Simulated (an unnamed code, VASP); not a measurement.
**In2Ge2O3: VASP beside the unnamed code**

```
In Ge O
1.0
    -1.95445    2.89810    6.34156
     1.95445   -2.89810    6.34156
     1.95445    2.89810   -6.34156
In Ge O
2 2 3
Cartesian
  0.0000 0.0000 0.0000
  0.0000 2.8981 0.0000
  0.0000 0.0000 9.7304
  0.0000 0.0000 2.9528
  0.0000 2.8981 2.6864
  1.9544 0.0000 3.6552
  1.9544 0.0000 0.0000
```

Alike in both runs: functional PBE; k mesh 4 × 4 × 4; occupations gaussian, width 0.15 eV; no spin polarisation.

The unnamed code relaxed the structure, and its values are those at the end. VASP's run is a single point on that final structure, the one shown.

|  | VASP | unnamed code |
| --- | --- | --- |
| version | VASP 6.6.1 | unnamed code |
| potentials or method | VASP PAW PBE potentials, release 64 (In_d, Ge_d, O) | scalar-relativistic, plane waves, PAW |
| plane-wave cutoff (eV) | 520 | 420 |
| valence electrons in the cell | 72 | 72 |

```tsv
	VASP	unnamed code	unnamed code less VASP
gap on the k mesh at the Fermi level (eV)	none	none	-
pressure (GPa)	0.4	0.3	-0.08
rms of the force components (eV/Å)	0.012	0.008	-0.0037
```

A gap of «none» marks a metal or a gap that the smearing closes. The functional is the same, so the differences come from potentials, cutoffs and numerics.

The k mesh is coarse, so the values compare programs but aren't converged.

Run times:

|  | VASP | unnamed code |
| --- | --- | --- |
| wall time | not given | 29 s |
| run on | 1 core | 1 thread |
| processor | Intel Xeon Platinum 8488C (Sapphire Rapids) | AMD EPYC 9R45 (Zen 5) |
| launch command | `mpirun -np 1 vasp_std > vasp.out` | `dft run input.yaml --threads 1 --pin off --max-ram 2560MiB --backend cpu --events-out ev --progress --plain --runs-dir out` |

Each run was timed once on a shared host, so it is rough. The unnamed code's time covers its whole relaxation, of 12 steps. The unnamed code was a development build.
